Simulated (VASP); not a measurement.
**Ge: electric field gradients with PBE**

The system is Ge.

```
CELL_PARAMETERS angstrom
2.71207 0.00000 0.00000
0.00000 2.71207 0.00000
0.00000 0.00000 2.71207
ATOMIC_POSITIONS crystal
Ge 0.00000 0.00000 0.00000
```

```
Program                : VASP 6.6.1
Task                   : electric field gradients
Functional             : PBE
Potentials or basis    : VASP PAW PBE potentials, release 64 (Ge_d)
Cutoff                 : 520 eV
k mesh                 : 13 × 13 × 13
Occupations            : fermi-dirac, width 0.05 eV
Spin                   : no spin polarisation
Dipole correction      : no
Further INCAR settings : ALGO = Normal; EDIFF = 1e-08; NBANDS = 13
```

```
Pressure               : 0.0 GPa
Band gap on the k mesh : zero (band 7 reaches 12.48 eV, above the bottom of band 8 at 3.65 eV)
```

Levels at points of the mesh, in eV from the Fermi level:
| k point | band 4 | band 5 | band 6 | band 7 | band 8 | band 9 | band 10 | band 11 |
| --- | --- | --- | --- | --- | --- | --- | --- | --- |
| (0.00, 0.00, 0.00) | -24.49 | -24.49 | -12.78 | 6.51 | 6.51 | 6.51 | 9.95 | 9.95 |

Wall time 27 s on 1 thread of Intel Xeon 8259CL, with other jobs on the host, peak memory 0.13 GiB.

Caveat: without QUAD_EFG the Cq values of the log hold for a quadrupole moment of 1 mb, not for the nuclei.
